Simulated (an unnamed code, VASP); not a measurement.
# Ti11B24: VASP beside the unnamed code

INCAR

```
PREC = Accurate ; ENCUT = 420
EDIFF = 1E-6 ; ISMEAR = 1
SIGMA = 0.1 ; LREAL = Auto
LASPH = T ; NELM = 120
ALGO = Normal ; ISIF = 2
LWAVE = F ; LCHARG = F
GGA = PS ; NBANDS = 125
GGA_COMPAT = F
```

File KPOINTS:

```
regular mesh
0
Gamma
  3 2 2
```

Contents of POSCAR:

```
Ti11B24
1.0
    6.0635047200      0.0000000600      0.0000000000
   -4.5476286100      7.8767236400      0.0000000000
    0.0000000000      0.0000000000      6.4483601600
Ti B
11 24
Direct
   -0.0035783300     -0.0014718100     -0.0029972300
   -0.0035801100     -0.0014696700      0.5040782000
    0.0041534700      0.3346080000     -0.0028772400
    0.0041524100      0.3346056800      0.5039589600
    0.0002212200      0.6665843500      0.0002973700
    0.0002199300      0.6665832100      0.5007836600
    0.5027107600     -0.0010108700     -0.0021115600
    0.5027158700     -0.0010088900      0.5031927900
    0.4977690900      0.3341155400     -0.0020544100
    0.4977677700      0.3341149800      0.5031363400
    0.4999726300      0.6662944200      0.2505409100
    0.1620701500      0.2133560800      0.2505394800
    0.3378477000      0.1144487800      0.2505411900
    0.1674698000      0.2228050900      0.7505418100
    0.3326281100      0.1101874800      0.7505405600
    0.1269393700      0.5381230000      0.2505410700
    0.3115133400      0.4166266100      0.2505413600
    0.1703491300      0.5571375700      0.7505398400
    0.3348974500      0.4460969600      0.7505403600
    0.1772110400      0.9014319500      0.2505422300
    0.3186030000      0.7933064100      0.2505422300
    0.1656694800      0.8871094600      0.7505388100
    0.3343580000      0.7760825600      0.7505400500
    0.6625357900      0.2184353600      0.2505400200
    0.8382082100      0.1194617100      0.2505388200
    0.6679156800      0.2229585800      0.7505413700
    0.8330571400      0.1103251400      0.7505427100
    0.6820650700      0.5398360200      0.2505406400
    0.8231049000      0.4314944400      0.2505409400
    0.6661470200      0.5570391400      0.7505404300
    0.8348496400      0.4460356300      0.7505401900
    0.6890222400      0.9162224200      0.2505398000
    0.8732322300      0.7952800700      0.2505412500
    0.6655911100      0.8870149800      0.7505414200
    0.8301095600      0.7759758400      0.7505401600
```

Input for the unnamed code:

```yaml
crystal:
  lattice:
    - [6.06350472, 6.0e-08, 0.0]
    - [-4.54762861, 7.87672364, 0.0]
    - [0.0, 0.0, 6.44836016]
  atoms:
    - { symbol: Ti, position: [-0.00357833, -0.00147181, -0.00299723] }
    - { symbol: B, position: [0.16207015, 0.21335608, 0.25053948] }
    - { symbol: B, position: [0.3378477, 0.11444878, 0.25054119] }
    - { symbol: Ti, position: [-0.00358011, -0.00146967, 0.5040782] }
    - { symbol: B, position: [0.1674698, 0.22280509, 0.75054181] }
    - { symbol: B, position: [0.33262811, 0.11018748, 0.75054056] }
    - { symbol: Ti, position: [0.00415347, 0.334608, -0.00287724] }
    - { symbol: B, position: [0.12693937, 0.538123, 0.25054107] }
    - { symbol: B, position: [0.31151334, 0.41662661, 0.25054136] }
    - { symbol: Ti, position: [0.00415241, 0.33460568, 0.50395896] }
    - { symbol: B, position: [0.17034913, 0.55713757, 0.75053984] }
    - { symbol: B, position: [0.33489745, 0.44609696, 0.75054036] }
    - { symbol: Ti, position: [0.00022122, 0.66658435, 0.00029737] }
    - { symbol: B, position: [0.17721104, 0.90143195, 0.25054223] }
    - { symbol: B, position: [0.318603, 0.79330641, 0.25054223] }
    - { symbol: Ti, position: [0.00021993, 0.66658321, 0.50078366] }
    - { symbol: B, position: [0.16566948, 0.88710946, 0.75053881] }
    - { symbol: B, position: [0.334358, 0.77608256, 0.75054005] }
    - { symbol: Ti, position: [0.50271076, -0.00101087, -0.00211156] }
    - { symbol: B, position: [0.66253579, 0.21843536, 0.25054002] }
    - { symbol: B, position: [0.83820821, 0.11946171, 0.25053882] }
    - { symbol: Ti, position: [0.50271587, -0.00100889, 0.50319279] }
    - { symbol: B, position: [0.66791568, 0.22295858, 0.75054137] }
    - { symbol: B, position: [0.83305714, 0.11032514, 0.75054271] }
    - { symbol: Ti, position: [0.49776909, 0.33411554, -0.00205441] }
    - { symbol: B, position: [0.68206507, 0.53983602, 0.25054064] }
    - { symbol: B, position: [0.8231049, 0.43149444, 0.25054094] }
    - { symbol: Ti, position: [0.49776777, 0.33411498, 0.50313634] }
    - { symbol: B, position: [0.66614702, 0.55703914, 0.75054043] }
    - { symbol: B, position: [0.83484964, 0.44603563, 0.75054019] }
    - { symbol: Ti, position: [0.49997263, 0.66629442, 0.25054091] }
    - { symbol: B, position: [0.68902224, 0.91622242, 0.2505398] }
    - { symbol: B, position: [0.87323223, 0.79528007, 0.25054125] }
    - { symbol: B, position: [0.66559111, 0.88701498, 0.75054142] }
    - { symbol: B, position: [0.83010956, 0.77597584, 0.75054016] }
basis:
  ecutwfc: 420
  xc_grid: 2
hamiltonian:
  xc: pbesol
  pseudopotentials: { kind: paw, paw: { folder: soft_1 } }
kpoints:
  mp_grid: { grid: [3, 2, 2] }
scf:
  occupations: { method: methfessel_paxton, width: 0.1 }
  max_iter: 190
output:
  forces: true
  eigenvalues: true
checkpoint:
  write: "../q0.top.pbesol.run"
  compress: false
  write_wavefunctions: false
  write_every: 100000
```

Alike in both runs: task single point; functional PBEsol; k mesh 3 × 2 × 2; occupations methfessel-paxton of order 1, width 0.1 eV; no spin polarisation.

|  | VASP | unnamed code |
| --- | --- | --- |
| version | VASP 6.6.1 | unnamed code |
| potentials or method | VASP PAW PBE potentials, release 64 (Ti_sv, B) | plane-wave PAW DFT |
| plane-wave cutoff (eV) | 420 | 420 |
| valence electrons in the cell | 204 | 204 |

VASP gave:

```
rms of the force components (eV/Å) : 0.034
```

Problem. Which values does the unnamed code return?

Solution. rms of the force components (eV/Å): 0.025.

VASP's potentials were made for PBE, not for PBEsol, and the unnamed code warns of the same on its side. The functional is the same, so the differences come from potentials, cutoffs and numerics. The unnamed code's warnings: structure snapped to symmetry.

The k mesh is coarse, so the values compare programs but aren't converged.

Time and hardware:

- unnamed code: 4.8 s of wall time on 8 threads of an Intel Xeon Platinum 8259CL (Skylake/Cascade Lake), started by `dft run input.yaml --threads 8 --pin off --max-ram 18841MiB --backend cpu --events-out ev --progress --plain --runs-dir out`.

Each time is that of a single run on a shared host, so it is rough. A run may also have computed things that aren't shown. The unnamed code was a development build. These times show the scale of the cost.
